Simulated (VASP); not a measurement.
**Ag: single point with PBEsol**

Crystal: Ag.

```
CELL_PARAMETERS angstrom
-1.65565 1.65565 1.73844
1.65565 -1.65565 1.73844
1.65565 1.65565 -1.73844
ATOMIC_POSITIONS crystal
Ag 0.00000 0.00000 0.00000
```

This cell differs from its parent crystal: strain +0.000 along x and y, +0.050 along z.

* Program: VASP 6.6.1
* Task: single point
* Functional: PBEsol
* Potentials or basis: VASP PAW PBE potentials, release 64 (Ag)
* Cutoff: 520 eV
* k mesh: 20 × 20 × 20
* Occupations: gaussian, width 0.15 eV
* Spin: no spin polarisation
* Dipole correction: no
* Further INCAR settings: ALGO = Fast; EDIFF = 1e-06; NBANDS = 12

```
Pressure               : -10.2 GPa
Band gap on the k mesh : zero (an odd number of electrons rules out a gap without spin polarisation)
```

Stress tensor (GPa, compression positive):
```
-10.40   0.00   0.00
  0.00 -10.40   0.00
  0.00   0.00  -9.88
```

Levels at points of the mesh, in eV from the Fermi level:
```csv
k point,band 4,band 5,band 6,band 7,band 8,band 9
"(0.00, 0.00, 0.00)",-4.38,-3.50,-3.30,17.01,17.73,17.73
"(0.50, 0.00, 0.00)",-3.28,-2.58,0.05,3.37,13.14,13.80
"(0.50, 0.50, 0.00)",-3.23,-2.54,0.31,3.82,12.35,12.78
"(0.50, 0.50, 0.50)",-2.74,-2.74,5.67,6.97,6.97,10.84
```

It took 42 s on 1 thread of Intel(R) Xeon(R) 6975P-C (Granite Rapids), with other jobs on the host, peak memory 0.25 GiB.

Caveat: the cell differs from its parent crystal (strain +0.000 along x and y, +0.050 along z); the cell stands under tension; the PAW data sets were made with another functional, which shifts forces and pressure a little.
